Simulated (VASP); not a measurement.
# Cs (Fm-3m) in VASP: single point with PBEsol

Aim: the single point of Cs with PBEsol.

Program: VASP 6.6.1. These are calculated values, not measurements. Logs are shortened: lines on timing, memory, paths and dates and some standing lists are left out, and cuts for length are marked.

## (1) The cell of the first run

It takes space group Fm-3m (No. 225, cubic). The conventional cell has a = 7.616 Å, b = 7.616 Å, c = 7.616 Å, α = 90.00°, β = 90.00°, γ = 90.00°.

This isn't the form of Cs at room conditions, which is bcc.

## (2) Single point, PBEsol

INCAR

```
PREC     = Accurate       # precision mode
ENCUT    = 500            # plane-wave cutoff, eV
EDIFF    = 1E-6           # SCF threshold, eV
ISMEAR   = -1             # smearing method
SIGMA    = 0.1            # smearing width, eV
LREAL    = False          # projectors in reciprocal space
LASPH    = True           # aspherical terms in the spheres
NELM     = 120            # most SCF steps
ALGO     = Normal         # electronic algorithm
ISIF     = 2              # what is computed and relaxed
LWAVE    = False          # write WAVECAR
LCHARG   = False          # write CHGCAR
GGA      = PS             # functional
NBANDS   = 10             # bands
GGA_COMPAT= False
```

KPOINTS

```
Automatic mesh
0
Gamma
  10 10 10
```

POSCAR

```
Cs
1.0
    0.0000000000      3.8081082638      3.8081082638
    3.8081082638      0.0000000000      3.8081082638
    3.8081082638      3.8081082638      0.0000000000
Cs
1
Direct
    0.0000000000      0.0000000000      0.0000000000
```

Potentials or basis: VASP PAW PBE potentials, release 64 (Cs_sv).

Launch:

```bash
$ cat potpaw_PBE.64/Cs_sv/POTCAR > POTCAR
$ mpirun -np 1 vasp_std > vasp.out
```

OUTCAR:

```text
PREC = Accurate
   ENCUT = 500
   EDIFF = 1E-6
   ISMEAR = -1
   LREAL = False
   LASPH = True
   NELM = 120
   ISIF = 2
   GGA = PS

 ion  position               nearest neighbor table
   1  0.000  0.000  0.000-

  LATTYP: Found a face centered cubic cell.
 ALAT       =     7.6162165276

  Lattice vectors:

 A1 = (   0.0000000000,   3.8081082638,   3.8081082638)
 A2 = (   3.8081082638,   0.0000000000,   3.8081082638)
 A3 = (   3.8081082638,   3.8081082638,   0.0000000000)

Analysis of symmetry for initial positions (statically):
=====================================================================
 Subroutine PRICEL returns:
 Original cell was already a primitive cell.

 Routine SETGRP: Setting up the symmetry group for a
 face centered cubic supercell.

 Subroutine GETGRP returns: Found 48 space group operations
 (whereof 48 operations were pure point group operations)
 out of a pool of 48 trial point group operations.

The static configuration has the point symmetry O_h .

Analysis of symmetry for dynamics (positions and initial velocities):
=====================================================================
 Subroutine PRICEL returns:
 Original cell was already a primitive cell.

 Routine SETGRP: Setting up the symmetry group for a
 face centered cubic supercell.

 Subroutine GETGRP returns: Found 48 space group operations
 (whereof 48 operations were pure point group operations)
 out of a pool of 48 trial point group operations.

The dynamic configuration has the point symmetry O_h .

 Subroutine INISYM returns: Found 48 space group operations
 (whereof 48 operations are pure point group operations),
 and found     1 'primitive' translations

----------------------------------------------------------------------------------------

                                     Primitive cell

  volume of cell :     110.4480

  direct lattice vectors                    reciprocal lattice vectors
     0.000000000  3.808108264  3.808108264    -0.131298788  0.131298788  0.131298788
     3.808108264  0.000000000  3.808108264     0.131298788 -0.131298788  0.131298788
     3.808108264  3.808108264  0.000000000     0.131298788  0.131298788 -0.131298788

  length of vectors
     5.385478354  5.385478354  5.385478354     0.227416172  0.227416172  0.227416172

  position of ions in fractional coordinates (direct lattice)
     0.000000000  0.000000000  0.000000000

  ion indices of the primitive-cell ions
   primitive index   ion index
                 1           1

----------------------------------------------------------------------------------------

 KPOINTS: Automatic mesh

Automatic generation of k-mesh.
 Grid dimensions read from file:
 generate k-points for:   10   10   10

 Generating k-lattice:

  Cartesian coordinates                     Fractional coordinates (reciprocal lattice)
    -0.013129879  0.013129879  0.013129879     0.100000000  0.000000000  0.000000000
     0.013129879 -0.013129879  0.013129879     0.000000000  0.100000000  0.000000000
     0.013129879  0.013129879 -0.013129879     0.000000000  0.000000000  0.100000000

  Length of vectors
     0.022741617  0.022741617  0.022741617

  Shift w.r.t. Gamma in fractional coordinates (k-lattice)
     0.000000000  0.000000000  0.000000000

 Subroutine IBZKPT returns following result:
 ===========================================

 Found     47 irreducible k-points:

 Following reciprocal coordinates:
            Coordinates               Weight
  0.000000  0.000000  0.000000      1.000000
  0.100000  0.000000  0.000000      8.000000
  0.200000  0.000000  0.000000      8.000000
  0.300000  0.000000  0.000000      8.000000
  0.400000  0.000000  0.000000      8.000000
  0.500000  0.000000  0.000000      4.000000
[... 16 lines left out ...]
  0.300000  0.300000  0.000000      6.000000
  0.400000  0.300000  0.000000     24.000000
 [... further k-points ...]
   k-points           NKPTS =     47   k-points in BZ     NKDIM =     47   number of bands    NBANDS=     10
   number of dos      NEDOS =    301   number of ions     NIONS =      1
   total plane-waves  NPLWV =  64000
   dimension x,y,z NGX =    40 NGY =   40 NGZ =   40
   dimension x,y,z NGXF=    80 NGYF=   80 NGZF=   80
   ions per type =               1
   NGX,Y,Z   is equivalent  to a cutoff of  12.35, 12.35, 12.35 a.u.
   NGXF,Y,Z  is equivalent  to a cutoff of  24.70, 24.70, 24.70 a.u.
 SYSTEM =  unknown system
   PREC   = accura    normal or accurate (medium, high low for compatibility)
   ISTART =      0    job   : 0-new  1-cont  2-samecut
   ICHARG =      2    charge: 1-file 2-atom 10-const
   ISPIN  =      1    spin polarized calculation?
   LNONCOLLINEAR =      F non collinear calculations
   LSORBIT =      F    spin-orbit coupling
   LASPH  =      T    aspherical Exc in radial PAW
   ENCUT  =  500.0 eV  36.75 Ry    6.06 a.u.   9.82  9.82  9.82*2*pi/ulx,y,z
   NELM   =    120;   NELMIN=  2; NELMDL= -5     # of ELM steps
   EDIFF  = 0.1E-05   stopping-criterion for ELM
   LREAL  =      F    real-space projection
   EDIFFG = 0.1E-04   stopping-criterion for IOM
   NSW    =      0    number of steps for IOM
   IBRION =     -1    ionic relax: 0-MD 1-quasi-New 2-CG
   NFREE  =      0    steps in history (QN), initial steepest desc. (CG)
   ISIF   =      2    stress and relaxation
   ISYM   =      2    0-nonsym 1-usesym 2-fastsym
   POTIM  = 0.5000    time-step for ionic-motion
   TEBEG  =    0.0;   TEEND  =   0.0 temperature during run
   PSTRESS=    0.0 pullay stress
   NELECT =       9.0000    total number of electrons
   NUPDOWN=      -1.0000    fix difference up-down
   EMIN   =  10.00;   EMAX   =-10.00  energy-range for DOS
   EFERMI =   0.00;   METHOD = LEGACY
   ISMEAR =    -1;   SIGMA  =   0.10  broadening in eV -4-tet -1-fermi 0-gaus
   EFERMI_NEDOS =   21; number of points for ismear=-14 and -15
   IALGO  =     38    algorithm
   IMIX   =      4    mixing-type and parameters
     AMIX     =   0.40;   BMIX     =  1.00
     AMIX_MAG =   1.60;   BMIX_MAG =  1.00
  volume/ion in A,a.u.               =     110.45       745.34
  Fermi-wavevector in a.u.,A,eV,Ry     =   0.709746  1.341226  6.853793  0.503740
  Thomas-Fermi vector in A             =   1.796410
   LORBIT       =      0    0 simple, 1 ext, 2 COOP (PROOUT), +10 PAW based schemes
   GGA     = PS    functional components
   LHFCALC =     F    Hartree Fock is set to
   AEXX    =    0.0000 exact exchange contribution
   IVDW    =     0    specifies the selected vdW correction
   LEPSILON=     F    determine dielectric tensor
   LRPA    =     F    only Hartree local field effects (RPA)
 non-spin polarized calculation
  energy-cutoff  :      500.00
  volume of cell :      110.45
 maximum number of plane-waves:      2826
   NGX = 19   NGY = 19   NGZ = 19

 number of electron       9.0000001 magnetization

 Free energy of the ion-electron system (eV)
  ---------------------------------------------------
  ext. energy  EPLUGINS =         0.00000000
  ---------------------------------------------------
  free energy    TOTEN  =        -0.96269767 eV

  energy without entropy =       -0.92174744  energy(sigma->0) =       -0.94222255

 E-fermi :   0.4612     XC(G=0):  -5.5818

 val. band max:        0.4250731222   @ k =   0.5000   0.0000   0.0000
 cond. band min:       0.4782851084   @ k =   0.4000   0.4000   0.0000
 fundamental gap:      0.0532119861
 Fermi energy:         0.4612418872

 k-point     1 :       0.0000    0.0000    0.0000
  band No.  band energies     occupation
      1     -23.3430      2.00000
      2     -10.0579      2.00000
      3     -10.0579      2.00000
      4     -10.0579      2.00000
      5      -1.2528      2.00000
      6       2.9524      0.00000
      7       2.9524      0.00000
      8       2.9524      0.00000
      9       4.0898      0.00000
     10       4.0898      0.00000

 k-point     2 :       0.1000    0.0000    0.0000
  band No.  band energies     occupation
      1     -23.3423      2.00000
      2     -10.0735      2.00000
      3     -10.0600      2.00000
      4     -10.0600      2.00000
      5      -1.1438      2.00000
      6       2.7469      0.00000
      7       3.0029      0.00000
      8       3.0029      0.00000
      9       3.9931      0.00000
     10       3.9931      0.00000

 k-point     3 :       0.2000    0.0000    0.0000
  band No.  band energies     occupation
      1     -23.3405      2.00000
      2     -10.1138      2.00000
      3     -10.0653      2.00000
      4     -10.0653      2.00000
      5      -0.8333      2.00000
      6       2.3293      0.00000
      7       3.0664      0.00000
      8       3.0664      0.00000
      9       3.9146      0.00000
     10       3.9146      0.00000

 k-point     4 :       0.3000    0.0000    0.0000
  band No.  band energies     occupation
      1     -23.3382      2.00000
      2     -10.1624      2.00000
      3     -10.0719      2.00000
      4     -10.0719      2.00000
      5      -0.3731      1.99952
      6       1.8975      0.00000
      7       2.9824      0.00000
      8       2.9824      0.00000
      9       4.1603      0.00000
     10       4.1603      0.00000

 k-point     5 :       0.4000    0.0000    0.0000
  band No.  band energies     occupation
      1     -23.3364      2.00000
      2     -10.2009      2.00000
      3     -10.0772      2.00000
      4     -10.0772      2.00000
      5       0.1341      1.92684
      6       1.5049      0.00006
      7       2.8559      0.00000
      8       2.8559      0.00000
      9       4.6283      0.00000
     10       4.6283      0.00000

 k-point     6 :       0.5000    0.0000    0.0000
  band No.  band energies     occupation
      1     -23.3357      2.00000
      2     -10.2154      2.00000
      3     -10.0792      2.00000
      4     -10.0792      2.00000
      5       0.4251      1.17890
      6       1.2783      0.00057
      7       2.8048      0.00000
      8       2.8048      0.00000
      9       4.9283      0.00000
     10       4.9287      0.00000
[... 183 lines left out ...]
 k-point    21 :      -0.3000    0.2000    0.0000
  band No.  band energies     occupation
      1     -23.3357      2.00000
      2     -10.1783      2.00000
      3     -10.1167      2.00000
      4     -10.0793      2.00000
      5       0.3021      1.66151
      6       1.6998      0.00001
      7       2.1840      0.00000
      8       3.1600      0.00000
      9       3.9958      0.00000
     10       4.9227      0.00000

 k-point    22 :      -0.2000    0.2000    0.0000
  band No.  band energies     occupation
      1     -23.3374      2.00000
      2     -10.1547      2.00000
      3     -10.1018      2.00000
      4     -10.0712      2.00000
      5      -0.2033      1.99740
      6       1.9808      0.00000
      7       2.4421      0.00000
      8       3.2898      0.00000
      9       3.5638      0.00000
     10       4.7285      0.00000

 k-point    23 :       0.3000    0.3000    0.0000
  band No.  band energies     occupation
      1     -23.3366      2.00000
      2     -10.1575      2.00000
      3     -10.0954      2.00000
      4     -10.0954      2.00000
      5      -0.1023      1.99289
      6       1.8406      0.00000
      7       2.3800      0.00000
      8       3.5987      0.00000
      9       3.5987      0.00000
     10       4.5897      0.00000

 k-point    24 :       0.4000    0.3000    0.0000
  band No.  band energies     occupation
      1     -23.3352      2.00000
      2     -10.1781      2.00000
      3     -10.1068      2.00000
      4     -10.1018      2.00000
      5       0.2678      1.74754
      6       1.6875      0.00001
      7       2.1262      0.00000
      8       3.6917      0.00000
      9       3.8980      0.00000
     10       4.8425      0.00000

 [... further k-points ...]

------------------------ aborting loop because EDIFF is reached ----------------------------------------

  FORCE on cell =-STRESS in cart. coord.  units (eV):
  Direction    XX          YY          ZZ          XY          YZ          ZX
  --------------------------------------------------------------------------------------
  -------------------------------------------------------------------------------------
  Total       -0.0263210     -0.0263210     -0.0263210      0.0000000      0.0000000      0.0000000
  in kB       -0.3818172     -0.3818172     -0.3818172      0.0000000      0.0000000      0.0000000
  external PRESSURE =      -0.3818172 kB  Pullay stress =       0.0000000 kB

 VOLUME and BASIS-vectors are now :
 -----------------------------------------------------------------------------
  energy-cutoff  :      500.00
  volume of cell :      110.45
      direct lattice vectors                 reciprocal lattice vectors
     0.000000000  3.808108264  3.808108264    -0.131298788  0.131298788  0.131298788
     3.808108264  0.000000000  3.808108264     0.131298788 -0.131298788  0.131298788
     3.808108264  3.808108264  0.000000000     0.131298788  0.131298788 -0.131298788

 POSITION                                       TOTAL-FORCE (eV/Angst)
 -----------------------------------------------------------------------------------
      0.00000      0.00000      0.00000         0.000000      0.000000     -0.000000
 -----------------------------------------------------------------------------------
    total drift:                               -0.000000     -0.000000     -0.000000

  FREE ENERGIE OF THE ION-ELECTRON SYSTEM (eV)
  ---------------------------------------------------
  free  energy   TOTEN  =        -0.9626976710 eV

  energy  without entropy=       -0.9217474363  energy(sigma->0) =       -0.94222255
```

Wall time 18 s (1 thread of Intel Xeon 8481C, shared host); peak memory 0.24 GiB.

Results:

```yaml
Free_energy: -0.9627 eV
Pressure: 0.0 GPa
Band_gap_on_the_k_mesh: zero (an odd number of electrons rules out a gap without spin polarisation)
```

Levels at points of the mesh, in eV from the Fermi level:
```
           k point  band 2  band 3  band 4  band 5  band 6  band 7  band 8  band 9
(0.00, 0.00, 0.00)  -10.52  -10.52  -10.52   -1.71    2.49    2.49    2.49    3.63
(0.50, 0.00, 0.00)  -10.68  -10.54  -10.54   -0.04    0.82    2.34    2.34    4.47
(0.50, 0.50, 0.00)  -10.67  -10.58  -10.58    0.26    1.03    1.51    4.14    4.14
```

Caveat: the PAW data sets were made with another functional, which shifts forces and pressure a little; spin-orbit coupling is left out, which moves the levels of the heavy elements.

The gap in the log of VASP goes by the Fermi energy; the results here count the filled bands.